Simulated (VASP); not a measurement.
Set up this calculation in VASP 6.6.1, as the native input.

| Quantity | Value |
| --- | --- |
| Task | single point |
| Functional | PBE |
| Potentials or basis | VASP PAW PBE potentials, release 64 (Cs_sv, Sn_d, W_sv) |
| Cutoff | 520 eV |
| k mesh | 6 × 6 × 2 |
| Occupations | gaussian, width 0.2 eV |
| Spin | no spin polarisation |
| Dipole correction | no |
| Further INCAR settings | ALGO = Fast; EDIFF = 1e-07; NBANDS = 46 |

The structure of Cs2SnW3 lies in POSCAR:

```
Cs2SnW3
1.0
    5.1462446217     -0.0019936104     -0.3913816440
   -2.5741228018      4.4747725877      0.3578987915
   -0.9457618286      0.4558266640     12.5587425974
Cs Sn W
2 1 3
Direct
   -0.2002675896      0.2221447585      0.7816598271
   -0.0170258662     -0.0008681028      0.2278942826
    1.0764287507     -0.0721089150      0.5807047296
    0.5473503072     -0.0490171831      0.4700008783
    1.0461582856      0.4499895943      0.4696454948
    0.5473561123      0.4498598480      0.4700947877
```

One way to write it, as run:

INCAR

```
SYSTEM = Cs2SnW3
ALGO = Fast ; EDIFF = 1E-7
ENCUT = 520 ; GGA = PE
ISIF = 2 ; ISMEAR = 0
LASPH = .TRUE. ; LCHARG = .TRUE.
LELF = .TRUE. ; LREAL = .FALSE.
LVHAR = .TRUE. ; LWAVE = .FALSE.
NBANDS = 46 ; NELM = 80
PREC = Accurate ; SIGMA = 0.2
```

KPOINTS

```
k-points
0
G
  6 6 2
  0 0 0
```

Potentials or basis: VASP PAW PBE potentials, release 64 (Cs_sv, Sn_d, W_sv).

Run with:

```bash
$ cat potpaw_PBE.64/Cs_sv/POTCAR potpaw_PBE.64/Sn_d/POTCAR potpaw_PBE.64/W_sv/POTCAR > POTCAR
$ mpirun -np 1 vasp_std > vasp.out
```

Results of the run:

The pressure is 0.1 GPa. The largest force is 0.020 eV/Å and the band gap on the k mesh is zero (bands 37 and 38 overlap by 1.00 eV).

Caveat: spin-orbit coupling is left out, which moves the levels of the heavy elements.

It took 13 min on 1 thread of Oxide Virtual Turin-like Processor (shared host), peak memory 0.66 GiB.
